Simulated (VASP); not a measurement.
A run of VASP 6.6.1 is set up as follows.

INCAR

```
  ALGO = Normal
  EDIFF = 1E-6
  ENCUT = 500
  GGA = PE
  GGA_COMPAT = False
  ISIF = 2
  ISMEAR = 0
  ISPIN = 2
  LASPH = True
  LCHARG = False
  LDAU = True
  LDAUJ = 0 0
  LDAUL = 2 -1
  LDAUPRINT = 1
  LDAUTYPE = 2
  LDAUU = 4 0
  LMAXMIX = 4
  LORBIT = 11
  LREAL = False
  LWAVE = False
  MAGMOM = 2.23 -0.2
  NBANDS = 21
  NELM = 200
  PREC = Accurate
  SIGMA = 0.05
```

KPOINTS

```
k-points
0
Gamma
  6 6 6
```

Contents of POSCAR:

```
TeRu
1.0
    0.0000000000      2.8688747200      2.8688747200
    2.8688747200      0.0000000000      2.8688747200
    2.8688747200      2.8688747200      0.0000000000
Ru Te
1 1
Direct
    0.5000000000      0.5000000000      0.5000000000
    0.0000000000      0.0000000000      0.0000000000
```

Potentials or basis: VASP PAW PBE potentials, release 64 (Ru_pv, Te).

Launch:

```sh
$ cat potpaw_PBE.64/Ru_pv/POTCAR potpaw_PBE.64/Te/POTCAR > POTCAR
$ mpirun -np 1 vasp_std > vasp.out
```

Problem. Estimate the pressure.

Solution. -3.4 GPa.

Problem. Predict the net moment.

Solution. 2.30 μB per cell.

Eigenvalues of the final occupation matrices:
| site | spin | trace | eigenvalues |
| --- | --- | --- | --- |
| site 1 d | 1 | 4.14 | 0.77 0.77 0.87 0.87 0.87 |
| site 1 d | 2 | 1.95 | 0.19 0.19 0.52 0.52 0.52 |

Caveat: the cell stands under tension; spin-orbit coupling is left out, which moves the levels of the heavy elements; the U is typed as a test and isn't derived for this compound. The state reached can hang on the start; a lower one may exist.

Run time: the PBE+U single point behind this (2 atoms in its input) needed 85 s of wall time on one MPI rank of Intel Xeon 8481C. The host was shared, so the time is rough.
